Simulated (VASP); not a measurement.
# CoO (Pm-3m) in VASP: a series of runs, part 2 of 2

VASP 6.6.1. Earlier steps stand in the parts before.

## Step 4: Single point, r2SCAN+U

This run uses another cell than the first one, of 9.11 Å³/atom, 1.163 times its volume.

File POSCAR:

```
CoO
1.0
    2.6314420519      0.0000000000      0.0000000000
    0.0000000000      2.6314420519      0.0000000000
    0.0000000000      0.0000000000      2.6314420519
Co O
1 1
Direct
    0.0000000000      0.0000000000      0.0000000000
    0.5000000000      0.5000000000      0.5000000000
```

File INCAR.step1:

```
SYSTEM = CoO
PREC = Accurate
ENCUT = 660
ISMEAR = 0
SIGMA = 0.02
LREAL = .FALSE.
LASPH = .TRUE.
NELM = 200
LMAXMIX = 4
LDAU = .TRUE.
LDAUTYPE = 2
LDAUL = 2 -1
LDAUU = 3.32 0
LDAUJ = 0 0
NBANDS = 18
GGA = PE
ALGO = Normal
EDIFF = 1E-5
LWAVE = .TRUE.
LCHARG = .FALSE.
GGA_COMPAT = .FALSE.
```

File INCAR.step2:

```
SYSTEM = CoO
PREC = Accurate
ENCUT = 660
EDIFF = 1E-6
ISMEAR = 0
SIGMA = 0.02
LREAL = .FALSE.
LASPH = .TRUE.
NELM = 200
ALGO = Normal
ISIF = 2
LWAVE = .FALSE.
LCHARG = .FALSE.
LMAXMIX = 4
LDAU = .TRUE.
LDAUTYPE = 2
LDAUL = 2 -1
LDAUU = 3.32 0
LDAUJ = 0 0
LDAUPRINT = 1
METAGGA = R2SCAN
LMIXTAU = .TRUE.
NBANDS = 18
ISTART = 1
GGA_COMPAT = .FALSE.
```

File KPOINTS:

```
regular mesh
0
G
  10 10 10
  0 0 0
```

Started as:

```sh
$ cat potpaw_PBE.64/Co_sv/POTCAR potpaw_PBE.64/O/POTCAR > POTCAR
$ cp INCAR.step1 INCAR
$ mpirun -np 1 vasp_std > vasp.out
$ cp INCAR.step2 INCAR
$ mpirun -np 1 vasp_std > vasp.out
```

It took 65 s on 1 thread of AMD EPYC 9R45 (Zen 5), shared host; peak memory 0.13 GiB.

It converged, with:

```yaml
Free_energy: -15.6229 eV
Pressure: -23.8 GPa
```

Levels at points of the mesh, in eV from the Fermi level:
| k point | band 7 | band 8 | band 9 | band 10 | band 11 | band 12 | band 13 | band 14 | band 15 | band 16 |
| --- | --- | --- | --- | --- | --- | --- | --- | --- | --- | --- |
| (0.00, 0.00, 0.00) | -3.68 | -3.03 | -3.03 | -3.03 | -0.06 | -0.06 | -0.06 | 1.56 | 16.31 | 16.31 |
| (0.50, 0.00, 0.00) | -3.76 | -3.76 | -3.34 | -1.05 | 0.03 | 1.01 | 1.01 | 7.14 | 8.98 | 17.33 |
| (0.50, 0.50, 0.00) | -6.33 | -3.18 | -2.16 | -0.93 | -0.93 | -0.71 | -0.71 | 6.84 | 12.24 | 12.24 |
| (0.50, 0.50, 0.50) | -6.76 | -6.76 | -0.89 | -0.89 | 1.33 | 1.33 | 1.33 | 7.91 | 7.91 | 7.91 |

Eigenvalues of the final occupation matrices:
```tsv
site	spin	trace	eigenvalues
site 1 d	1	3.46	0.56 0.56 0.56 0.90 0.90
site 1 d	2	3.46	0.56 0.56 0.56 0.90 0.90
```

Caveat: the PAW data sets were made with another functional, which shifts forces and pressure a little; an odd number of electrons without spin polarisation forces a metal; a magnetic or distorted state may lie lower; the run has no spin polarisation; U without spin polarisation on a metal has little footing. Spin polarisation is off, so any magnetic state and its effect on volume and gap are missing.

## Step 5: Single point, r2SCAN+U

This run uses another cell than the first one, of 8.75 Å³/atom, 1.116 times its volume.

File POSCAR:

```
CoO
1.0
    2.5958776645      0.0000000000      0.0000000000
    0.0000000000      2.5958776645      0.0000000000
    0.0000000000      0.0000000000      2.5958776645
Co O
1 1
Direct
    0.0000000000      0.0000000000      0.0000000000
    0.5000000000      0.5000000000      0.5000000000
```

INCAR.step1 is that of step 4.

INCAR.step2 is that of step 4.

File KPOINTS:

```
Automatic mesh
0
G
  10 10 10
  0 0 0
```

Potentials or basis: VASP PAW PBE potentials, release 64 (Co_sv, O).

Started as:

```sh
$ cat potpaw_PBE.64/Co_sv/POTCAR potpaw_PBE.64/O/POTCAR > POTCAR
$ cp INCAR.step1 INCAR
$ mpirun -np 1 vasp_std > vasp.out
$ cp INCAR.step2 INCAR
$ mpirun -np 1 vasp_std > vasp.out
```

OUTCAR:

```text
SYSTEM = CoO
   PREC = Accurate
   ENCUT = 660
   EDIFF = 1E-6
   ISMEAR = 0
   LREAL = .FALSE.
   LASPH = .TRUE.
   NELM = 200
   ISIF = 2
   METAGGA = R2SCAN
   ISTART = 1

 ion  position               nearest neighbor table
   1  0.000  0.000  0.000-   2 2.25   2 2.25   2 2.25   2 2.25   2 2.25   2 2.25   2 2.25   2 2.25

   2  0.500  0.500  0.500-   1 2.25   1 2.25   1 2.25   1 2.25   1 2.25   1 2.25   1 2.25   1 2.25

  LATTYP: Found a simple cubic cell.
 ALAT       =     2.5958776645

  Lattice vectors:

 A1 = (   2.5958776645,   0.0000000000,   0.0000000000)
[... 229 lines left out ...]
      6       5.8818      2.00000
[... 481 lines left out ...]
      5     -11.1497      2.00000
      6       2.5055      2.00000
[... 10 lines left out ...]
     17      29.3999      0.00000
     18      29.6620      0.00000

 [... further k-points ...]
[... 5 lines left out ...]
  --------------------------------------------------------------------------------------
  -------------------------------------------------------------------------------------
  Total       -1.9333954     -1.9333954     -1.9333954      0.0000000     -0.0000000      0.0000000
  in kB     -177.0837024   -177.0837024   -177.0837024      0.0000000     -0.0000000      0.0000000
  external PRESSURE =    -177.0837024 kB  Pullay stress =       0.0000000 kB

 VOLUME and BASIS-vectors are now :
 -----------------------------------------------------------------------------
  energy-cutoff  :      660.00
  volume of cell :       17.49
      direct lattice vectors                 reciprocal lattice vectors
     2.595877665  0.000000000  0.000000000     0.385226166  0.000000000  0.000000000
     0.000000000  2.595877665  0.000000000     0.000000000  0.385226166  0.000000000
     0.000000000  0.000000000  2.595877665     0.000000000  0.000000000  0.385226166

 POSITION                                       TOTAL-FORCE (eV/Angst)
 -----------------------------------------------------------------------------------
      0.00000      0.00000      0.00000         0.000000      0.000000      0.000000
      1.29794      1.29794      1.29794         0.000000      0.000000      0.000000
 -----------------------------------------------------------------------------------
    total drift:                                0.000000      0.000000     -0.000000

  FREE ENERGIE OF THE ION-ELECTRON SYSTEM (eV)
  ---------------------------------------------------
  free  energy   TOTEN  =       -15.7099686104 eV

  energy  without entropy=      -15.7086304023  energy(sigma->0) =      -15.70929951
```

OSZICAR.step1:

```text
N       E                     dE             d eps       ncg     rms          rms(c)
DAV:   1     0.268425561545E+03    0.26843E+03   -0.14929E+04  2452   0.345E+03
DAV:   2     0.348897371102E+01   -0.26494E+03   -0.25610E+03  2950   0.793E+02
DAV:   3    -0.101985761458E+02   -0.13688E+02   -0.13475E+02  2866   0.171E+02
DAV:   4    -0.103714479857E+02   -0.17287E+00   -0.17271E+00  2678   0.169E+01
DAV:   5    -0.103751119467E+02   -0.36640E-02   -0.36638E-02  2606   0.229E+00    0.122E+01
DAV:   6    -0.121979919460E+02   -0.18229E+01   -0.21863E+01  3138   0.987E+01    0.269E+01
DAV:   7    -0.847253570026E+01    0.37255E+01   -0.35765E+01  2774   0.827E+01    0.410E+00
DAV:   8    -0.835631514657E+01    0.11622E+00   -0.73360E-01  3004   0.129E+01    0.178E+00
DAV:   9    -0.839306613260E+01   -0.36751E-01   -0.66183E-02  2210   0.256E+00    0.154E+00
DAV:  10    -0.844353030549E+01   -0.50464E-01   -0.93016E-02  2612   0.446E+00    0.102E+00
DAV:  11    -0.844480761182E+01   -0.12773E-02   -0.39487E-01  2686   0.362E+00    0.111E+00
DAV:  12    -0.847671429422E+01   -0.31907E-01   -0.66213E-02  2976   0.297E+00    0.272E-01
DAV:  13    -0.847918062112E+01   -0.24663E-02   -0.41853E-03  2856   0.529E-01    0.461E-02
DAV:  14    -0.847916320111E+01    0.17420E-04   -0.77186E-05  2366   0.138E-01    0.485E-02
DAV:  15    -0.847916006979E+01    0.31313E-05   -0.33024E-06  1128   0.431E-02
   1 F= -.84791601E+01 E0= -.84788550E+01  d E =-.610223E-03
```

Wall time 29 s (1 thread of Intel Xeon 6975P-C (Granite Rapids), shared host); peak memory 0.15 GiB.

What came out:

```yaml
Free_energy: -15.7100 eV
Pressure: -17.7 GPa
```

Levels at points of the mesh, in eV from the Fermi level:
| k point | band 9 | band 10 | band 11 | band 12 | band 13 | band 14 |
| --- | --- | --- | --- | --- | --- | --- |
| (0.00, 0.00, 0.00) | -3.20 | -3.20 | -0.08 | -0.08 | -0.08 | 1.83 |
| (0.50, 0.00, 0.00) | -3.48 | -1.03 | 0.02 | 1.07 | 1.07 | 7.42 |
| (0.50, 0.50, 0.00) | -2.28 | -0.96 | -0.89 | -0.77 | -0.77 | 7.09 |
| (0.50, 0.50, 0.50) | -0.85 | -0.85 | 1.40 | 1.40 | 1.40 | 8.02 |

Eigenvalues of the final occupation matrices:
| site | spin | trace | eigenvalues |
| --- | --- | --- | --- |
| site 1 d | 1 | 3.47 | 0.56 0.56 0.56 0.89 0.89 |
| site 1 d | 2 | 3.47 | 0.56 0.56 0.56 0.89 0.89 |

Caveat: the PAW data sets were made with another functional, which shifts forces and pressure a little; an odd number of electrons without spin polarisation forces a metal; a magnetic or distorted state may lie lower; the run has no spin polarisation; U without spin polarisation on a metal has little footing. Spin polarisation is off, so any magnetic state and its effect on volume and gap are missing.

## Step 6: Overview

```tsv
cell	gap on the mesh (eV)	pressure (GPa)
a = 2.502 Å, 2 atoms	none	6.9
a = 2.535 Å, 2 atoms	none	-3.4
a = 2.631 Å, 2 atoms	none	-23.8
a = 2.596 Å, 2 atoms	none	-17.7
```

Alike in all rows: task single point; level r2SCAN+U; potentials or basis VASP PAW PBE potentials, release 64 (Co_sv, O); no spin polarisation; Co d U = 3.32 eV; k mesh 10 × 10 × 10; cutoff (eV) 660; smearing gaussian 0.02 eV.

Caveats: the PAW data sets were made with another functional, which shifts forces and pressure a little; an odd number of electrons without spin polarisation forces a metal; a magnetic or distorted state may lie lower; the run has no spin polarisation; U without spin polarisation on a metal has little footing.

Absolute energies hang on the potentials; compare differences alone.
